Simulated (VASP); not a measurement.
# SiO2 (P3_221) in VASP: single point with PBE+D3(BJ)

Aim: the single point of SiO2 with PBE+D3(BJ).

Program: VASP 6.6.1. These are calculated values, not measurements. Logs are shortened: lines on timing, memory, paths and dates and some standing lists are left out, and cuts for length are marked.

### Step 1. The cell of the first run

The structure is trigonal, space group P3_221 (No. 154). Conventional cell: a = 4.914 Å, b = 4.914 Å, c = 5.420 Å, α = 90.00°, β = 90.00°, γ = 120.00°. Si (site symmetry 2) has 4 O at 1.62 to 1.63 Å within 2.2 Å. O (site symmetry 1) has 2 Si at 1.62 to 1.63 Å within 2.2 Å.

### Step 2. Single point, PBE+D3(BJ)

File INCAR:

```
PREC = Accurate ; ENCUT = 600
EDIFF = 1E-6 ; ISMEAR = 0
SIGMA = 0.1 ; LREAL = False
LASPH = True ; NELM = 120
ALGO = Normal ; ISIF = 2
LWAVE = False ; LCHARG = True
GGA = PE ; IVDW = 12
LELF = True ; LVHAR = True
NBANDS = 34 ; GGA_COMPAT = False
```

File KPOINTS:

```
Automatic mesh
0
Gamma
  6 6 4
```

File POSCAR:

```
SiO2
1.0
    4.9143658633      0.0000000000      0.0000000000
   -2.4571829316      4.2559656811      0.0000000000
    0.0000000000      0.0000000000      5.4203402453
Si O
3 6
Direct
    0.4660185351      0.0000000000      0.6666666667
    0.0000000000      0.4660185351      0.3333333333
    0.5339814649      0.5339814649      0.0000000000
    0.2741063224      0.4100180112      0.2203575928
    0.5899819888     -0.1359116888      0.8870242594
    1.1359116888      0.7258936776      0.5536909261
    0.4100180112      0.2741063224      0.7796424072
   -0.1359116888      0.5899819888      0.1129757406
    0.7258936776      1.1359116888      0.4463090739
```

Potentials or basis: VASP PAW PBE potentials, release 64 (Si, O).

Launch:

```sh
$ cat potpaw_PBE.64/Si/POTCAR potpaw_PBE.64/O/POTCAR > POTCAR
$ mpirun -np 1 vasp_std > vasp.out
```

OUTCAR:

```text
PREC = Accurate
   ENCUT = 600
   EDIFF = 1E-6
   ISMEAR = 0
   LREAL = False
   LASPH = True
   NELM = 120
   ISIF = 2
   GGA = PE
   IVDW = 12
 IVDW          = 12

 ion  position               nearest neighbor table
   1  0.466  0.000  0.667-   7 1.62   6 1.62   5 1.63   9 1.63   3 3.06   3 3.06   2 3.06   2 3.06

   2  0.000  0.466  0.333-   4 1.62   9 1.62   8 1.63   6 1.63   3 3.06   3 3.06   1 3.06   1 3.06

   3  0.534  0.534  0.000-   5 1.62   8 1.62   7 1.63   4 1.63   1 3.06   1 3.06   2 3.06   2 3.06

   4  0.274  0.410  0.220-   2 1.62   3 1.63
   5  0.590  0.864  0.887-   3 1.62   1 1.63
   6  0.136  0.726  0.554-   1 1.62   2 1.63
   7  0.410  0.274  0.780-   1 1.62   3 1.63
   8  0.864  0.590  0.113-   3 1.62   2 1.63
   9  0.726  0.136  0.446-   2 1.62   1 1.63

  LATTYP: Found a hexagonal cell.
 ALAT       =     4.9143658633
 C/A-ratio  =     1.1029582241

  Lattice vectors:

 A1 = (   4.9143658633,   0.0000000000,   0.0000000000)
 A2 = (  -2.4571829316,   4.2559656811,   0.0000000000)
 A3 = (   0.0000000000,   0.0000000000,   5.4203402453)

Analysis of symmetry for initial positions (statically):
=====================================================================
 Subroutine PRICEL returns:
 Original cell was already a primitive cell.

 Routine SETGRP: Setting up the symmetry group for a
 hexagonal supercell.

 Subroutine GETGRP returns: Found  6 space group operations
 (whereof  2 operations were pure point group operations)
 out of a pool of 24 trial point group operations.

The static configuration has the point symmetry C_2 .
 The point group associated with its full space group is D_3 .

Analysis of symmetry for dynamics (positions and initial velocities):
=====================================================================
 Subroutine PRICEL returns:
 Original cell was already a primitive cell.

 Routine SETGRP: Setting up the symmetry group for a
 hexagonal supercell.

 Subroutine GETGRP returns: Found  6 space group operations
 (whereof  2 operations were pure point group operations)
 out of a pool of 24 trial point group operations.

The dynamic configuration has the point symmetry C_2 .
 The point group associated with its full space group is D_3 .

 Subroutine INISYM returns: Found  6 space group operations
 (whereof  2 operations are pure point group operations),
 and found     1 'primitive' translations

----------------------------------------------------------------------------------------

                                     Primitive cell

  volume of cell :     113.3684

  direct lattice vectors                    reciprocal lattice vectors
     4.914365863  0.000000000  0.000000000     0.203485053  0.117482150  0.000000000
    -2.457182932  4.255965681  0.000000000     0.000000000  0.234964301  0.000000000
     0.000000000  0.000000000  5.420340245     0.000000000  0.000000000  0.184490263

  length of vectors
     4.914365863  4.914365863  5.420340245     0.234964301  0.234964301  0.184490263

  position of ions in fractional coordinates (direct lattice)
     0.466018535  0.000000000  0.666666667
     0.000000000  0.466018535  0.333333333
     0.533981465  0.533981465  0.000000000
     0.274106322  0.410018011  0.220357593
     0.589981989  0.864088311  0.887024259
     0.135911689  0.725893678  0.553690926
     0.410018011  0.274106322  0.779642407
     0.864088311  0.589981989  0.112975741
     0.725893678  0.135911689  0.446309074

  ion indices of the primitive-cell ions
   primitive index   ion index
                 1           1
                 2           2
                 3           3
                 4           4
                 5           5
                 6           6
                 7           7
                 8           8
                 9           9

----------------------------------------------------------------------------------------

 KPOINTS: Automatic mesh

Automatic generation of k-mesh.
 Grid dimensions read from file:
 generate k-points for:    6    6    4

 Generating k-lattice:

  Cartesian coordinates                     Fractional coordinates (reciprocal lattice)
     0.033914176  0.019580358  0.000000000     0.166666667  0.000000000  0.000000000
     0.000000000  0.039160717  0.000000000     0.000000000  0.166666667  0.000000000
     0.000000000  0.000000000  0.046122566     0.000000000  0.000000000  0.250000000

  Length of vectors
     0.039160717  0.039160717  0.046122566

  Shift w.r.t. Gamma in fractional coordinates (k-lattice)
     0.000000000  0.000000000  0.000000000

 Subroutine IBZKPT returns following result:
 ===========================================

 Found     24 irreducible k-points:

 Following reciprocal coordinates:
            Coordinates               Weight
  0.000000  0.000000  0.000000      1.000000
  0.166667 -0.000000  0.000000      6.000000
  0.333333  0.000000  0.000000      6.000000
  0.500000 -0.000000  0.000000      3.000000
  0.166667  0.166667  0.000000      6.000000
  0.333333  0.166667  0.000000     12.000000
[... 16 lines left out ...]
  0.333333  0.166667  0.500000     12.000000
  0.333333  0.333333  0.500000      2.000000
   k-points           NKPTS =     24   k-points in BZ     NKDIM =     24   number of bands    NBANDS=     34
   number of dos      NEDOS =    301   number of ions     NIONS =      9
   total plane-waves  NPLWV =  76800
   dimension x,y,z NGX =    40 NGY =   40 NGZ =   48
   dimension x,y,z NGXF=    80 NGYF=   80 NGZF=   96
   ions per type =               3   6
   NGX,Y,Z   is equivalent  to a cutoff of  13.53, 13.53, 14.72 a.u.
   NGXF,Y,Z  is equivalent  to a cutoff of  27.06, 27.06, 29.44 a.u.
 SYSTEM =  unknown system
   PREC   = accura    normal or accurate (medium, high low for compatibility)
   ISTART =      0    job   : 0-new  1-cont  2-samecut
   ICHARG =      2    charge: 1-file 2-atom 10-const
   ISPIN  =      1    spin polarized calculation?
   LNONCOLLINEAR =      F non collinear calculations
   LSORBIT =      F    spin-orbit coupling
   LASPH  =      T    aspherical Exc in radial PAW
   ENCUT  =  600.0 eV  44.10 Ry    6.64 a.u.   9.82  9.82 10.83*2*pi/ulx,y,z
   NELM   =    120;   NELMIN=  2; NELMDL= -5     # of ELM steps
   EDIFF  = 0.1E-05   stopping-criterion for ELM
   LREAL  =      F    real-space projection
   EDIFFG = 0.1E-04   stopping-criterion for IOM
   NSW    =      0    number of steps for IOM
   IBRION =     -1    ionic relax: 0-MD 1-quasi-New 2-CG
   NFREE  =      0    steps in history (QN), initial steepest desc. (CG)
   ISIF   =      2    stress and relaxation
   ISYM   =      2    0-nonsym 1-usesym 2-fastsym
   POTIM  = 0.5000    time-step for ionic-motion
   TEBEG  =    0.0;   TEEND  =   0.0 temperature during run
   PSTRESS=    0.0 pullay stress
   NELECT =      48.0000    total number of electrons
   NUPDOWN=      -1.0000    fix difference up-down
   EMIN   =  10.00;   EMAX   =-10.00  energy-range for DOS
   EFERMI =   0.00;   METHOD = LEGACY
   ISMEAR =     0;   SIGMA  =   0.10  broadening in eV -4-tet -1-fermi 0-gaus
   EFERMI_NEDOS =   21; number of points for ismear=-14 and -15
   IALGO  =     38    algorithm
   IMIX   =      4    mixing-type and parameters
     AMIX     =   0.40;   BMIX     =  1.00
     AMIX_MAG =   1.60;   BMIX_MAG =  1.00
  volume/ion in A,a.u.               =      12.60        85.01
  Fermi-wavevector in a.u.,A,eV,Ry     =   1.229300  2.323040 20.560829  1.511178
  Thomas-Fermi vector in A             =   2.364192
   LORBIT       =      0    0 simple, 1 ext, 2 COOP (PROOUT), +10 PAW based schemes
   GGA     = PE    functional components
   LHFCALC =     F    Hartree Fock is set to
   AEXX    =    0.0000 exact exchange contribution
   IVDW    =    12    specifies the selected vdW correction
   LEPSILON=     F    determine dielectric tensor
   LRPA    =     F    only Hartree local field effects (RPA)
 non-spin polarized calculation
 Gauss-broadening in eV      SIGMA  =   0.10
  energy-cutoff  :      600.00
  volume of cell :      113.37
 maximum number of plane-waves:      3800
 NGX is ok and might be reduce to    40
   NGX = 19   NGY = 19   NGZ = 21

 number of electron      47.9999987 magnetization

 Free energy of the ion-electron system (eV)
  ---------------------------------------------------
  ext. energy  EPLUGINS =         0.00000000
  ---------------------------------------------------
  free energy    TOTEN  =       -71.10893498 eV

  energy without entropy =      -71.10893498  energy(sigma->0) =      -71.10893498

 E-fermi :   1.5646     XC(G=0):  -9.2406

 val. band max:        1.0888877972   @ k =   0.3333   0.3333   0.0000
 cond. band min:       6.9259213815   @ k =   0.0000   0.0000   0.0000
 fundamental gap:      5.8370335843
 Fermi energy:         1.5646453946

 k-point     1 :       0.0000    0.0000    0.0000
  band No.  band energies     occupation
      1     -18.2258      2.00000
      2     -16.7268      2.00000
      3     -16.7268      2.00000
      4     -16.0806      2.00000
      5     -16.0806      2.00000
      6     -16.0741      2.00000
[... 26 lines left out ...]
     33      13.3602      0.00000
     34      13.3603      0.00000

 k-point     2 :       0.1667   -0.0000    0.0000
  band No.  band energies     occupation
      1     -18.1444      2.00000
      2     -16.8127      2.00000
      3     -16.7159      2.00000
      4     -16.1208      2.00000
      5     -16.0964      2.00000
      6     -16.0675      2.00000
[... 26 lines left out ...]
     33      13.2170      0.00000
     34      13.3907      0.00000
[... 775 lines left out ...]
     33      12.3602      0.00000
     34      12.8391      0.00000

 k-point    24 :       0.3333    0.3333    0.5000
  band No.  band energies     occupation
      1     -17.6354      2.00000
      2     -17.0220      2.00000
      3     -17.0220      2.00000
      4     -16.1864      2.00000
      5     -16.1385      2.00000
      6     -16.1385      2.00000
[... 26 lines left out ...]
     33      12.6773      0.00000
     34      12.7006      0.00000

------------------------ aborting loop because EDIFF is reached ----------------------------------------

 Edisp (eV)   -1.28531

 E8    (eV) :    -0.4362

  FORCE on cell =-STRESS in cart. coord.  units (eV):
  Direction    XX          YY          ZZ          XY          YZ          ZX
  --------------------------------------------------------------------------------------
  -------------------------------------------------------------------------------------
  Total      -0.09028    -0.09028    -0.05995    -0.00000     0.00000    -0.00000
  in kB      -1.27587    -1.27587    -0.84721    -0.00000     0.00000    -0.00000
  external pressure =       -1.13 kB  Pullay stress =        0.00 kB

 VOLUME and BASIS-vectors are now :
 -----------------------------------------------------------------------------
  energy-cutoff  :      600.00
  volume of cell :      113.37
      direct lattice vectors                 reciprocal lattice vectors
     4.914365863  0.000000000  0.000000000     0.203485053  0.117482150  0.000000000
    -2.457182932  4.255965681  0.000000000     0.000000000  0.234964301  0.000000000
     0.000000000  0.000000000  5.420340245     0.000000000  0.000000000  0.184490263

 POSITION                                       TOTAL-FORCE (eV/Angst)
 -----------------------------------------------------------------------------------
      2.29019      0.00000      3.61356        -0.018342      0.000000      0.000000
     -1.14509      1.98336      1.80678         0.009171     -0.015885      0.000000
      1.31209      2.27261      0.00000         0.009171      0.015885      0.000000
      0.33957      1.74502      1.19441        -0.002319      0.013415     -0.005955
      0.77616      3.67753      4.80797        -0.010458     -0.008716     -0.005955
     -1.11573      3.08938      3.00119         0.012777     -0.004699     -0.005955
      1.34145      1.16659      4.22593         0.012777      0.004699      0.005955
      2.79675      2.51094      0.61237        -0.002319     -0.013415      0.005955
      3.23335      0.57844      2.41915        -0.010458      0.008716      0.005955
 -----------------------------------------------------------------------------------
    total drift:                               -0.000001     -0.000002      0.000000

  FREE ENERGIE OF THE ION-ELECTRON SYSTEM (eV)
  ---------------------------------------------------
  free  energy   TOTEN  =       -72.3942435418 eV

  energy  without entropy=      -72.3942435418  energy(sigma->0) =      -72.39424354
```

Wall time 1.7 min (1 thread of Intel Xeon 8481C, shared host); peak memory 0.3 GiB.

Results:

- Free energy: -72.3942 eV
- Pressure: -0.1 GPa
- Largest force: 0.018 eV/Å
- Band gap on the k mesh: 5.84 eV (least direct gap 6.12 eV)
- Dispersion energy per atom: -0.143 eV

Forces in eV/Å, atoms in the order of the input:
```
Si  -0.018  0.000  0.000
Si   0.009 -0.016  0.000
Si   0.009  0.016  0.000
O   -0.002  0.013 -0.006
O   -0.010 -0.009 -0.006
O    0.013 -0.005 -0.006
O    0.013  0.005  0.006
O   -0.002 -0.013  0.006
O   -0.010  0.009  0.006
```

Levels at points of the mesh, in eV from the valence-band top:
```
           k point  band 20  band 21  band 22  band 23  band 24  band 25  band 26  band 27  band 28  band 29
(0.00, 0.00, 0.00)    -1.02    -1.02    -0.81    -0.28    -0.28     5.84     9.18     9.18     9.77     9.77
(0.50, 0.00, 0.00)    -1.06    -0.97    -0.70    -0.27    -0.05     8.10     8.87     9.47     9.52    10.55
(0.00, 0.00, 0.50)    -1.40    -1.23    -0.28    -0.28    -0.07     7.81     7.81     9.04     9.57     9.57
(0.50, 0.00, 0.50)    -1.07    -0.87    -0.86    -0.57    -0.16     8.61     9.16     9.56     9.78    10.12
```

A k mesh can miss the band edges.
